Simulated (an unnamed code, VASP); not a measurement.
# Two plane-wave programs on Ga2O3

POSCAR

```
Ga2O3
1.0
    6.1278415757     -1.5195305764      0.0025325578
    6.1278415757      1.5195305764      0.0025325578
   -1.3883852660      0.0000000000      5.6399772456
Ga O
4 6
Direct
    0.0905209738      0.0905209738      0.7947888382
    0.9094790262      0.9094790262      0.2052111618
    0.6587278752      0.6587278752      0.3144766576
    0.3412721248      0.3412721248      0.6855233424
    0.1642143310      0.1642143310      0.1091577328
    0.8357856690      0.8357856690      0.8908422672
    0.1733419983      0.1733419983      0.5635248269
    0.8266580017      0.8266580017      0.4364751731
    0.4958623064      0.4958623064      0.2284915474
    0.5037148571      0.5037148571      0.7437626390
```

Contents of INCAR.step1:

```
SYSTEM = Ga2O3
PREC = Accurate
ENCUT = 520
ISMEAR = 0
SIGMA = 0.05
LREAL = .FALSE.
LASPH = .TRUE.
NELM = 80
NBANDS = 55
GGA = PE
ALGO = Normal
EDIFF = 1E-4
LWAVE = .TRUE.
LCHARG = .FALSE.
```

INCAR.step2

```
SYSTEM = Ga2O3
PREC = Accurate
ENCUT = 520
EDIFF = 1E-6
ISMEAR = 0
SIGMA = 0.05
LREAL = .FALSE.
LASPH = .TRUE.
NELM = 80
ALGO = Normal
ISIF = 2
LWAVE = .FALSE.
LCHARG = .FALSE.
METAGGA = R2SCAN
LMIXTAU = .TRUE.
NBANDS = 55
ISTART = 1
```

Contents of KPOINTS:

```
Automatic mesh
0
G
  8 8 4
  0 0 0
```

Input for the unnamed code:

```yaml
crystal:
  lattice:
    - [6.1278415757, -1.5195305764, 0.0025325578]
    - [6.1278415757, 1.5195305764, 0.0025325578]
    - [-1.388385266, 0.0, 5.6399772456]
  atoms:
    - { symbol: Ga, position: [0.0905209738, 0.0905209738, 0.7947888382] }
    - { symbol: Ga, position: [0.9094790262, 0.9094790262, 0.2052111618] }
    - { symbol: Ga, position: [0.6587278752, 0.6587278752, 0.3144766576] }
    - { symbol: Ga, position: [0.3412721248, 0.3412721248, 0.6855233424] }
    - { symbol: O, position: [0.164214331, 0.164214331, 0.1091577328] }
    - { symbol: O, position: [0.835785669, 0.835785669, 0.8908422672] }
    - { symbol: O, position: [0.1733419983, 0.1733419983, 0.5635248269] }
    - { symbol: O, position: [0.8266580017, 0.8266580017, 0.4364751731] }
    - { symbol: O, position: [0.4958623064, 0.4958623064, 0.2284915474] }
    - { symbol: O, position: [0.5037148571, 0.5037148571, 0.743762639] }
basis:
  ecutwfc: 500
kpoints:
  mp_grid: { grid: [8, 8, 4] }
hamiltonian:
  xc: r2scan
scf:
  occupations: { method: gaussian, width: 0.05 }
output:
  forces: true
  stress: true
  eigenvalues: true
```

Alike in both runs: task single point; functional r2SCAN; k mesh 8 × 8 × 4; occupations gaussian, width 0.05 eV; no spin polarisation.

|  | VASP | unnamed code |
| --- | --- | --- |
| version | VASP 6.6.1 | unnamed code |
| potentials or method | VASP PAW PBE potentials, release 64 (Ga_d, O) | scalar-relativistic, plane waves, PAW |
| plane-wave cutoff (eV) | 520 | 500 |
| valence electrons in the cell | 88 | 88 |

The unnamed code gave:

- gap on the k mesh at the Fermi level (eV): 3.01
- least direct gap on the mesh (eV): 3.07
- pressure (GPa): 0.1
- traceless stress, the component that is largest in VASP (GPa): 0.39
- rms of the force components (eV/Å): 0.208

Problem. Which values does VASP return?

Solution. gap on the k mesh at the Fermi level (eV): 2.99; least direct gap on the mesh (eV): 3.06; pressure (GPa): 2.0; traceless stress, the component that is largest in VASP (GPa): 0.41; rms of the force components (eV/Å): 0.211.

VASP's potentials were made for PBE, not for r2SCAN. Atom by atom the forces differ by 0.035 eV/Å (rms over components). With one functional, cell and mesh, what is left measures potentials, basis and numerics.

Run times:

|  | unnamed code | VASP |
| --- | --- | --- |
| wall time | 20 s | not given |
| run on | 2 threads | 1 core |
| processor | Intel Xeon 6975P-C (Granite Rapids) | Intel Xeon 6975P-C (Granite Rapids) |
| launch command | `dft run input.yaml --threads 2 --pin off --max-ram 5120MiB --backend cpu --events-out ev --progress --plain --runs-dir out` | `mpirun -np 1 vasp_std > vasp.out` |

Each run was timed once on a host shared with other jobs, which can slow it. A time includes anything else that the run computed. The unnamed code was a development build.
